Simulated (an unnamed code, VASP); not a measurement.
# H4PbO4 in VASP and in the unnamed code

The input INCAR:

```
PREC = Accurate
ENCUT = 1000
EDIFF = 1E-6
ISMEAR = 0
SIGMA = 0.01
LREAL = F
LASPH = T
NELM = 120
ALGO = Normal
ISIF = 2
LWAVE = F
LCHARG = T
GGA = PE
LELF = T
LVHAR = T
NBANDS = 31
GGA_COMPAT = F
NELMDL = -8
```

KPOINTS

```
regular mesh
0
Gamma
  1 1 1
```

POSCAR

```
H4PbO4
1.0
   13.0100000000      0.0000000000      0.0000000000
    0.0000000000     12.9100000000      0.0000000000
    0.0000000000      0.0000000000     12.9900000000
Pb O H
1 4 4
Direct
    0.4818209100      0.4962068200      0.4868445000
    0.4803405100      0.3792757600      0.5987151700
    0.5014734800      0.4189783100      0.3464203200
    0.5990330500      0.6073896200      0.4912863700
    0.3458877800      0.5801409800      0.5096558900
    0.4361621800      0.4039938000      0.6538452700
    0.4771398900      0.3485670000      0.3568237100
    0.6539162200      0.5814446200      0.4475519600
    0.3611099200      0.6510805600      0.4897667400
```

Input for the unnamed code:

```yaml
crystal:
  lattice:
    - [13.01, 0.0, 0.0]
    - [0.0, 12.91, 0.0]
    - [0.0, 0.0, 12.99]
  atoms:
    - { symbol: Pb, position: [0.48182091, 0.49620682, 0.4868445] }
    - { symbol: O, position: [0.48034051, 0.37927576, 0.59871517] }
    - { symbol: H, position: [0.43616218, 0.4039938, 0.65384527] }
    - { symbol: O, position: [0.50147348, 0.41897831, 0.34642032] }
    - { symbol: H, position: [0.47713989, 0.348567, 0.35682371] }
    - { symbol: O, position: [0.59903305, 0.60738962, 0.49128637] }
    - { symbol: H, position: [0.65391622, 0.58144462, 0.44755196] }
    - { symbol: O, position: [0.34588778, 0.58014098, 0.50965589] }
    - { symbol: H, position: [0.36110992, 0.65108056, 0.48976674] }
basis:
  ecutwfc: 420
  ecutrho_ratio: 4
kpoints:
  mp_grid: { grid: [1, 1, 1] }
hamiltonian:
  xc: pbe
scf:
  occupations: { method: gaussian, width: 0.01 }
output:
  forces: true
  eigenvalues: true
  populations: true
```

Alike in both runs: task single point; functional PBE; k mesh 1 × 1 × 1; occupations gaussian, width 0.01 eV; no spin polarisation.

```csv
,VASP,unnamed code
version,VASP 6.6.1,unnamed code
potentials or method,"VASP PAW PBE potentials, release 64 (Pb_d, O_h, H_h)","scalar-relativistic, plane waves, PAW"
plane-wave cutoff (eV),1000,420
valence electrons in the cell,42,42
```

|  | VASP | unnamed code | unnamed code less VASP |
| --- | --- | --- | --- |
| gap on the k mesh at the Fermi level (eV) | 2.87 | 2.88 | +0.007 |
| rms of the force components (eV/Å) | 0.083 | 0.084 | +0.0003 |

Neither program's run includes spin-orbit coupling.

Time and hardware:

|  | VASP | unnamed code |
| --- | --- | --- |
| wall time | not given | 6.9 s |
| run on | 1 core | 2 threads |
| processor | Intel Xeon 6975P-C (Granite Rapids) | Arm Neoverse V1 |
| launch command | `mpirun -np 1 vasp_gam > vasp.out` | `dft run input.yaml --threads 2 --pin off --max-ram 5120MiB --backend cpu --events-out ev --progress --plain --runs-dir out` |

Each run was timed once on a host shared with other jobs, which can slow it. A time includes anything else that the run computed. The unnamed code was a development build.
